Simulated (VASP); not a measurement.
**CuSi16 (a cell with a defect): relaxation of the atoms with PBEsol**

CuSi16 (a cell with a defect):

```
Si Cu
1.0
     0.00000    5.43000    5.43000
     5.43000    0.00000    5.43000
     5.43000    5.43000    0.00000
Si Cu
16 1
Direct
  0.00000 0.00000 0.00000
  0.12500 0.12500 0.12500
  0.00000 0.00000 0.50000
  0.12500 0.12500 0.62500
  0.00000 0.50000 0.00000
  0.12500 0.62500 0.12500
  0.00000 0.50000 0.50000
  0.12500 0.62500 0.62500
  0.50000 0.00000 0.00000
  0.62500 0.12500 0.12500
  0.50000 0.00000 0.50000
  0.62500 0.12500 0.62500
  0.50000 0.50000 0.00000
  0.62500 0.62500 0.12500
  0.50000 0.50000 0.50000
  0.62500 0.62500 0.62500
  0.75119 0.73792 0.75246
```

| Item | Value |
| --- | --- |
| Program | VASP 6.6.1 |
| Task | relaxation of the atoms |
| Functional | PBEsol |
| Potentials or basis | VASP PAW PBE potentials, release 64 (Si, Cu) |
| Cutoff | 520 eV |
| k mesh | 2 × 2 × 2 |
| Occupations | fermi-dirac, width 0.02 eV |
| Spin | collinear spin |
| Starting moments | [0.0, 0.0, 0.0, 0.0, 0.0, 0.0, 0.0, 0.0, 0.0, 0.0, 0.0, 0.0, 0.0, 0.0, 0.0, 0.0, 1.0] μB |
| Dipole correction | no |
| Further INCAR settings | LREAL = Auto; ALGO = Normal; EDIFF = 1e-07; IBRION = 2; EDIFFG = -0.03; NSW = 80 |

```yaml
Energy_gained_by_relaxing: 3.3 meV/atom
Ionic_steps: 8
Pressure_after_relaxing: 2.3 GPa
Largest_force_after_relaxing: 0.029 eV/Å
Net_moment: 0.00 μB per cell
Valence_electrons_inside_the_program's_atomic_spheres: Si 1.70, 1.69, 1.68, 1.72 (each value once); Cu 10.11
```

Forces on the atoms (eV/Å):
```
Si   0.001 -0.001  0.001
Si   0.017  0.017  0.017
Si  -0.001  0.001 -0.013
Si  -0.012 -0.013  0.012
Si   0.004 -0.008  0.004
Si  -0.006  0.007 -0.006
Si   0.005 -0.004  0.004
Si  -0.004  0.001  0.001
Si  -0.012  0.002 -0.001
Si   0.012 -0.012 -0.011
Si  -0.003  0.009 -0.002
Si   0.006 -0.008  0.006
Si   0.004 -0.004  0.004
Si   0.000  0.000 -0.003
Si  -0.014  0.015 -0.015
Si   0.002  0.004  0.002
Cu   0.003 -0.007  0.002
```

Stress tensor (GPa, compression positive):
```
 2.35  0.09 -0.06
 0.09  2.35  0.08
-0.06  0.08  2.35
```

The path:
| step | energy change (eV) | largest force (eV/Å) | pressure (GPa) |
| --- | --- | --- | --- |
| 1 | 0.0000 | 0.8850 | 2.78 |
| 2 | -0.0523 | 0.1409 | 2.40 |
| 3 | -0.0525 | 0.1573 | 2.38 |
| 4 | -0.0545 | 0.0842 | 2.36 |
| 5 | -0.0547 | 0.1016 | 2.34 |
| 6 | -0.0557 | 0.0584 | 2.34 |
| 7 | -0.0561 | 0.0520 | 2.34 |
| 8 | -0.0566 | 0.0288 | 2.35 |

Final structure:
```yaml
crystal:
  lattice:
    - [0.00000, 5.43000, 5.43000]
    - [5.43000, 0.00000, 5.43000]
    - [5.43000, 5.43000, 0.00000]
  atoms:
    - { symbol: Si, position: [0.99995, 0.00025, 0.99994] }
    - { symbol: Si, position: [0.12438, 0.12498, 0.12433] }
    - { symbol: Si, position: [0.00177, 0.00063, 0.49887] }
    - { symbol: Si, position: [0.12445, 0.12498, 0.62637] }
    - { symbol: Si, position: [0.00068, 0.49953, 0.00080] }
    - { symbol: Si, position: [0.12454, 0.62656, 0.12451] }
    - { symbol: Si, position: [0.00030, 0.49955, 0.49915] }
    - { symbol: Si, position: [0.13077, 0.62335, 0.62296] }
    - { symbol: Si, position: [0.49893, 0.00054, 0.00179] }
    - { symbol: Si, position: [0.62639, 0.12499, 0.12442] }
    - { symbol: Si, position: [0.49900, 0.00011, 0.49897] }
    - { symbol: Si, position: [0.62451, 0.12658, 0.62448] }
    - { symbol: Si, position: [0.49919, 0.49955, 0.00034] }
    - { symbol: Si, position: [0.62284, 0.62321, 0.13117] }
    - { symbol: Si, position: [0.50018, 0.49699, 0.50054] }
    - { symbol: Si, position: [0.62224, 0.62256, 0.62222] }
    - { symbol: Cu, position: [0.75107, 0.74356, 0.75161] }
```

Levels at points of the mesh, in eV from the Fermi level:
Spin up:
```csv
k point,band 35,band 36,band 37,band 38,band 39,band 40,band 41,band 42
"(0.00, 0.00, 0.00)",-1.14,-0.55,-0.54,-0.53,0.02,0.02,0.05,0.07
"(0.50, 0.00, 0.00)",-1.34,-1.13,-1.12,0.00,0.57,0.81,0.82,0.86
"(0.00, 0.50, 0.00)",-1.34,-1.12,-1.11,-0.01,0.56,0.81,0.81,0.87
"(0.00, 0.00, 0.50)",-1.34,-1.13,-1.13,0.00,0.57,0.81,0.82,0.86
"(0.50, 0.50, 0.50)",-1.34,-1.13,-1.13,-0.01,0.58,0.81,0.82,0.86
"(0.50, 0.50, 0.00)",-1.92,-1.89,-1.35,0.14,0.54,1.53,1.55,1.55
"(0.00, 0.50, 0.50)",-1.92,-1.89,-1.35,0.14,0.54,1.53,1.55,1.55
"(0.50, 0.00, 0.50)",-1.92,-1.89,-1.35,0.14,0.54,1.53,1.54,1.55
```
Spin down:
| k point | band 36 | band 37 | band 38 | band 39 | band 40 | band 41 |
| --- | --- | --- | --- | --- | --- | --- |
| (0.00, 0.00, 0.00) | -0.55 | -0.54 | -0.53 | 0.02 | 0.02 | 0.05 |
| (0.50, 0.00, 0.00) | -1.13 | -1.12 | 0.00 | 0.57 | 0.81 | 0.82 |
| (0.00, 0.50, 0.00) | -1.12 | -1.11 | -0.01 | 0.56 | 0.81 | 0.81 |
| (0.00, 0.00, 0.50) | -1.13 | -1.13 | 0.00 | 0.57 | 0.81 | 0.82 |
| (0.50, 0.50, 0.50) | -1.13 | -1.13 | -0.01 | 0.58 | 0.81 | 0.82 |
| (0.50, 0.50, 0.00) | -1.89 | -1.35 | 0.14 | 0.54 | 1.53 | 1.55 |
| (0.00, 0.50, 0.50) | -1.89 | -1.35 | 0.14 | 0.54 | 1.53 | 1.55 |
| (0.50, 0.00, 0.50) | -1.89 | -1.35 | 0.14 | 0.54 | 1.53 | 1.54 |

It took 8.8 min on 4 MPI ranks on Intel(R) Xeon(R) 6975P-C (Granite Rapids), on a shared host, peak memory 0.48 GiB a rank.

Caveat: the k points lie up to 0.50 Å⁻¹ apart; the PAW data sets were made with another functional, which shifts forces and pressure a little.
